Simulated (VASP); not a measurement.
# Pr2BBr3 (I4/mmm) in VASP: single point with PBE

Aim: the single point of Pr2BBr3 with PBE.

Everything below comes from runs of VASP 6.6.1. Logs are shortened: lines on timing, memory, paths and dates and some standing lists are left out, and cuts for length are marked.

### 1 The cell of the first run

It takes space group I4/mmm (No. 139, tetragonal). Conventional cell: a = 4.772 Å, b = 4.772 Å, c = 12.099 Å, α = 90.00°, β = 90.00°, γ = 90.00°. Pr (site symmetry 4mm) has 5 Br at 2.31 to 2.49 Å within 3.0 Å. Within 4.4 Å of B (site symmetry 4/mmm) lie 12 Br at 3.37 to 3.85 Å and 10 Pr at 3.74 to 4.09 Å. Within 3.4 Å of Br (site symmetry -4m2) lie 4 Pr at 2.49 Å and 4 Br at 3.37 Å. Within 3.0 Å of Br (site symmetry 4/mmm) lie 2 Pr at 2.31 Å.

The cell was built from a structure type or drawn by symmetry, and may not be a known phase.

### 2 Single point, PBE

File INCAR:

```
SYSTEM = Pr2BBr3
  PREC = Accurate
  ENCUT = 520
  EDIFF = 1E-6
  ISMEAR = 0
  SIGMA = 0.1
  LREAL = .FALSE.
  LASPH = .TRUE.
  NELM = 100
  ALGO = Normal
  ISIF = 2
  LWAVE = .FALSE.
  LCHARG = .FALSE.
  GGA = PE
  NBANDS = 34
```

File KPOINTS:

```
regular mesh
0
G
  6 6 6
  0 0 0
```

File POSCAR:

```
Pr2BBr3
1.0
   -2.3862331200      2.3862331200      6.0494290500
    2.3862331200     -2.3862331200      6.0494290500
    2.3862331200      2.3862331200     -6.0494290500
Pr B Br
2 1 3
Direct
    0.6907110200      0.6907110200      0.0000000000
    0.3092889800      0.3092889800      0.0000000000
    0.0000000000      0.0000000000      0.0000000000
    0.7500000000      0.2500000000      0.5000000000
    0.5000000000      0.5000000000      0.0000000000
    0.2500000000      0.7500000000      0.5000000000
```

Potentials or basis: VASP PAW PBE potentials, release 64 (Pr, B, Br).

On the command line:

```bash
$ cat potpaw_PBE.64/Pr/POTCAR potpaw_PBE.64/B/POTCAR potpaw_PBE.64/Br/POTCAR > POTCAR
$ mpirun -np 1 vasp_std > vasp.out
```

OUTCAR:

```text
SYSTEM = Pr2BBr3
   PREC = Accurate
   ENCUT = 520
   EDIFF = 1E-6
   ISMEAR = 0
   LREAL = .FALSE.
   LASPH = .TRUE.
   NELM = 100
   ISIF = 2
   GGA = PE

 ion  position               nearest neighbor table
   1  0.691  0.691  0.000-   5 2.31   4 2.49   6 2.49   4 2.49   6 2.49
   2  0.309  0.309  0.000-   5 2.31   4 2.49   6 2.49   6 2.49   4 2.49
   3  0.000  0.000  0.000-
   4  0.750  0.250  0.500-   2 2.49   1 2.49   2 2.49   1 2.49
   5  0.500  0.500  0.000-   1 2.31   2 2.31
   6  0.250  0.750  0.500-   2 2.49   1 2.49   2 2.49   1 2.49

  LATTYP: Found a body centered tetragonal cell.
 ALAT       =     4.7724662400
 C/A-ratio  =     2.5351374932

  Lattice vectors:

 A1 = (  -2.3862331200,   2.3862331200,   6.0494290500)
 A2 = (   2.3862331200,  -2.3862331200,   6.0494290500)
 A3 = (   2.3862331200,   2.3862331200,  -6.0494290500)

Analysis of symmetry for initial positions (statically):
=====================================================================
 Subroutine PRICEL returns:
 Original cell was already a primitive cell.

 Routine SETGRP: Setting up the symmetry group for a
 body centered tetragonal supercell.

 Subroutine GETGRP returns: Found 16 space group operations
 (whereof 16 operations were pure point group operations)
 out of a pool of 16 trial point group operations.

The static configuration has the point symmetry D_4h.

Analysis of symmetry for dynamics (positions and initial velocities):
=====================================================================
 Subroutine PRICEL returns:
 Original cell was already a primitive cell.

 Routine SETGRP: Setting up the symmetry group for a
 body centered tetragonal supercell.

 Subroutine GETGRP returns: Found 16 space group operations
 (whereof 16 operations were pure point group operations)
 out of a pool of 16 trial point group operations.

The dynamic configuration has the point symmetry D_4h.

 Subroutine INISYM returns: Found 16 space group operations
 (whereof 16 operations are pure point group operations),
 and found     1 'primitive' translations

----------------------------------------------------------------------------------------

                                     Primitive cell

  volume of cell :     137.7844

  direct lattice vectors                    reciprocal lattice vectors
    -2.386233120  2.386233120  6.049429050     0.000000000  0.209535270  0.082652428
     2.386233120 -2.386233120  6.049429050     0.209535270  0.000000000  0.082652428
     2.386233120  2.386233120 -6.049429050     0.209535270  0.209535270  0.000000000

  length of vectors
     6.927034635  6.927034635  6.927034635     0.225247537  0.225247537  0.296327620

  position of ions in fractional coordinates (direct lattice)
     0.690711020  0.690711020  0.000000000
     0.309288980  0.309288980  0.000000000
     0.000000000  0.000000000  0.000000000
     0.750000000  0.250000000  0.500000000
     0.500000000  0.500000000  0.000000000
     0.250000000  0.750000000  0.500000000

  ion indices of the primitive-cell ions
   primitive index   ion index
                 1           1
                 2           2
                 3           3
                 4           4
                 5           5
                 6           6

----------------------------------------------------------------------------------------

 KPOINTS: regular mesh

Automatic generation of k-mesh.
 Grid dimensions read from file:
 generate k-points for:    6    6    6

 Generating k-lattice:

  Cartesian coordinates                     Fractional coordinates (reciprocal lattice)
     0.000000000  0.034922545  0.013775405     0.166666667  0.000000000 -0.000000000
     0.034922545  0.000000000  0.013775405     0.000000000  0.166666667 -0.000000000
     0.034922545  0.034922545  0.000000000     0.000000000  0.000000000  0.166666667

  Length of vectors
     0.037541256  0.037541256  0.049387937

  Shift w.r.t. Gamma in fractional coordinates (k-lattice)
     0.000000000  0.000000000  0.000000000

 Subroutine IBZKPT returns following result:
 ===========================================

 Found     30 irreducible k-points:

 Following reciprocal coordinates:
            Coordinates               Weight
  0.000000  0.000000  0.000000      1.000000
  0.166667  0.000000 -0.000000      8.000000
  0.333333  0.000000  0.000000      8.000000
  0.500000  0.000000 -0.000000      4.000000
  0.166667  0.166667 -0.000000      8.000000
  0.333333  0.166667 -0.000000     16.000000
[... 16 lines left out ...]
 -0.333333 -0.333333  0.166667      8.000000
 -0.166667 -0.333333  0.166667      8.000000
 [... further k-points ...]
   k-points           NKPTS =     30   k-points in BZ     NKDIM =     30   number of bands    NBANDS=     34
   number of dos      NEDOS =    301   number of ions     NIONS =      6
   total plane-waves  NPLWV = 157464
   dimension x,y,z NGX =    54 NGY =   54 NGZ =   54
   dimension x,y,z NGXF=   108 NGYF=  108 NGZF=  108
   ions per type =               2   1   3
   NGX,Y,Z   is equivalent  to a cutoff of  12.96, 12.96, 12.96 a.u.
   NGXF,Y,Z  is equivalent  to a cutoff of  25.92, 25.92, 25.92 a.u.
 SYSTEM =  Pr2BBr3
   PREC   = accura    normal or accurate (medium, high low for compatibility)
   ISTART =      0    job   : 0-new  1-cont  2-samecut
   ICHARG =      2    charge: 1-file 2-atom 10-const
   ISPIN  =      1    spin polarized calculation?
   LNONCOLLINEAR =      F non collinear calculations
   LSORBIT =      F    spin-orbit coupling
   LASPH  =      T    aspherical Exc in radial PAW
   ENCUT  =  520.0 eV  38.22 Ry    6.18 a.u.  12.88 12.88 12.88*2*pi/ulx,y,z
   NELM   =    100;   NELMIN=  2; NELMDL= -5     # of ELM steps
   EDIFF  = 0.1E-05   stopping-criterion for ELM
   LREAL  =      F    real-space projection
   EDIFFG = 0.1E-04   stopping-criterion for IOM
   NSW    =      0    number of steps for IOM
   IBRION =     -1    ionic relax: 0-MD 1-quasi-New 2-CG
   NFREE  =      0    steps in history (QN), initial steepest desc. (CG)
   ISIF   =      2    stress and relaxation
   ISYM   =      2    0-nonsym 1-usesym 2-fastsym
   POTIM  = 0.5000    time-step for ionic-motion
   TEBEG  =    0.0;   TEEND  =   0.0 temperature during run
   PSTRESS=    0.0 pullay stress
   NELECT =      50.0000    total number of electrons
   NUPDOWN=      -1.0000    fix difference up-down
   EMIN   =  10.00;   EMAX   =-10.00  energy-range for DOS
   EFERMI =   0.00;   METHOD = LEGACY
   ISMEAR =     0;   SIGMA  =   0.10  broadening in eV -4-tet -1-fermi 0-gaus
   EFERMI_NEDOS =   21; number of points for ismear=-14 and -15
   IALGO  =     38    algorithm
   IMIX   =      4    mixing-type and parameters
     AMIX     =   0.40;   BMIX     =  1.00
     AMIX_MAG =   1.60;   BMIX_MAG =  1.00
  volume/ion in A,a.u.               =      22.96       154.97
  Fermi-wavevector in a.u.,A,eV,Ry     =   1.167700  2.206634 18.551876  1.363524
  Thomas-Fermi vector in A             =   2.304197
   LORBIT       =      0    0 simple, 1 ext, 2 COOP (PROOUT), +10 PAW based schemes
   GGA     = PE    functional components
   LHFCALC =     F    Hartree Fock is set to
   AEXX    =    0.0000 exact exchange contribution
   IVDW    =     0    specifies the selected vdW correction
   LEPSILON=     F    determine dielectric tensor
   LRPA    =     F    only Hartree local field effects (RPA)
 non-spin polarized calculation
 Gauss-broadening in eV      SIGMA  =   0.10
  energy-cutoff  :      520.00
  volume of cell :      137.78
 maximum number of plane-waves:      3744
 NGX is ok and might be reduce to    54
   NGX = 25   NGY = 25   NGZ = 25

 number of electron      49.9999999 magnetization

 Free energy of the ion-electron system (eV)
  ---------------------------------------------------
  ext. energy  EPLUGINS =         0.00000000
  ---------------------------------------------------
  free energy    TOTEN  =       -14.93852733 eV

  energy without entropy =      -14.83830164  energy(sigma->0) =      -14.88841448

 E-fermi :   6.3830     XC(G=0):  -9.9012

 val. band max:        6.3825251787   @ k =   0.5000   0.5000   0.3333
 cond. band min:       6.3870419265   @ k =   0.5000   0.5000   0.3333
 fundamental gap:      0.0045167478
 Fermi energy:         6.3830108145

 k-point     1 :       0.0000    0.0000    0.0000
  band No.  band energies     occupation
      1     -29.8198      2.00000
      2     -29.5839      2.00000
      3     -14.7972      2.00000
      4     -13.0224      2.00000
      5     -13.0224      2.00000
      6     -12.7499      2.00000
[... 26 lines left out ...]
     33       6.8653      0.00000
     34       6.8735      0.00000

 k-point     2 :       0.1667    0.0000   -0.0000
  band No.  band energies     occupation
      1     -29.8015      2.00000
      2     -29.5969      2.00000
      3     -14.8036      2.00000
      4     -13.7138      2.00000
      5     -13.0343      2.00000
      6     -12.9656      2.00000
[... 26 lines left out ...]
     33       6.8601      0.00000
     34       6.8768      0.00000

 k-point     3 :       0.3333    0.0000    0.0000
  band No.  band energies     occupation
      1     -29.7533      2.00000
      2     -29.6345      2.00000
      3     -14.8237      2.00000
      4     -14.3429      2.00000
      5     -13.6348      2.00000
      6     -12.8089      2.00000
[... 26 lines left out ...]
     33       6.8611      0.00000
     34       6.8765      0.00000
[... 704 lines left out ...]
 k-point    23 :      -0.3333   -0.3333    0.1667
  band No.  band energies     occupation
      1     -29.7778      2.00000
      2     -29.6154      2.00000
      3     -14.5903      2.00000
      4     -14.0905      2.00000
      5     -13.9215      2.00000
      6     -12.7996      2.00000
[... 26 lines left out ...]
     33       6.8085      0.00000
     34       6.9160      0.00000

 k-point    24 :      -0.1667   -0.3333    0.1667
  band No.  band energies     occupation
      1     -29.7965      2.00000
      2     -29.6022      2.00000
      3     -14.6610      2.00000
      4     -13.7514      2.00000
      5     -13.4304      2.00000
      6     -12.9722      2.00000
[... 26 lines left out ...]
     33       6.8348      0.00000
     34       6.8998      0.00000

 [... further k-points ...]

------------------------ aborting loop because EDIFF is reached ----------------------------------------

  FORCE on cell =-STRESS in cart. coord.  units (eV):
  Direction    XX          YY          ZZ          XY          YZ          ZX
  --------------------------------------------------------------------------------------
  -------------------------------------------------------------------------------------
  Total       33.3764342     33.3764342     37.3517587      0.0000000     -0.0000000      0.0000000
  in kB      388.1060406    388.1060406    434.3316928      0.0000000     -0.0000000      0.0000000
  external PRESSURE =     403.5145913 kB  Pullay stress =       0.0000000 kB

 VOLUME and BASIS-vectors are now :
 -----------------------------------------------------------------------------
  energy-cutoff  :      520.00
  volume of cell :      137.78
      direct lattice vectors                 reciprocal lattice vectors
    -2.386233120  2.386233120  6.049429050     0.000000000  0.209535270  0.082652428
     2.386233120 -2.386233120  6.049429050     0.209535270  0.000000000  0.082652428
     2.386233120  2.386233120 -6.049429050     0.209535270  0.209535270  0.000000000

 POSITION                                       TOTAL-FORCE (eV/Angst)
 -----------------------------------------------------------------------------------
      0.00000      0.00000      8.35681         0.000000      0.000000      3.630618
      0.00000      0.00000      3.74204        -0.000000     -0.000000     -3.630618
      0.00000      0.00000      0.00000        -0.000000     -0.000000     -0.000000
      0.00000      2.38623      3.02471        -0.000000     -0.000000      0.000000
      0.00000      0.00000      6.04943        -0.000000     -0.000000     -0.000000
      2.38623      0.00000      3.02471        -0.000000     -0.000000      0.000000
 -----------------------------------------------------------------------------------
    total drift:                                0.000000     -0.000000      0.000000

  FREE ENERGIE OF THE ION-ELECTRON SYSTEM (eV)
  ---------------------------------------------------
  free  energy   TOTEN  =       -14.9385273294 eV

  energy  without entropy=      -14.8383016383  energy(sigma->0) =      -14.88841448
```

Wall time 5.7 min (1 thread of Intel Xeon 6975P-C (Granite Rapids), shared host); peak memory 0.46 GiB.

Results:

* Free energy: -14.9385 eV
* Pressure: 40.4 GPa
* Largest force: 3.631 eV/Å
* Band gap on the k mesh: zero (bands 25 and 26 overlap by 0.16 eV)

Forces in eV/Å, atoms in the order of the input:
```
Pr   0.000  0.000  3.631
Pr   0.000  0.000 -3.631
B    0.000  0.000  0.000
Br   0.000  0.000  0.000
Br   0.000  0.000  0.000
Br   0.000  0.000  0.000
```

Levels at points of the mesh, in eV from the Fermi level:
| k point | band 22 | band 23 | band 24 | band 25 | band 26 | band 27 | band 28 | band 29 |
| --- | --- | --- | --- | --- | --- | --- | --- | --- |
| (0.00, 0.00, 0.00) | -2.17 | -0.09 | -0.09 | 0.08 | 0.08 | 0.10 | 0.17 | 0.22 |
| (0.50, 0.00, 0.00) | -0.99 | -0.40 | -0.34 | -0.20 | -0.06 | 0.14 | 0.20 | 0.24 |
| (0.50, 0.50, 0.00) | -0.73 | -0.30 | -0.02 | 0.04 | 0.15 | 0.18 | 0.29 | 0.32 |
| (0.50, 0.50, 0.50) | -2.15 | -0.83 | -0.03 | -0.03 | 0.11 | 0.17 | 0.17 | 0.19 |

Caveat: the cell stands under pressure; spin-orbit coupling is left out, which moves the levels of the heavy elements; the run has no spin polarisation; semilocal functionals describe open f shells poorly, which spoils levels, moments and volumes; forces of over 1 eV/Å act on the atoms, so gaps and moduli don't describe the material at rest.
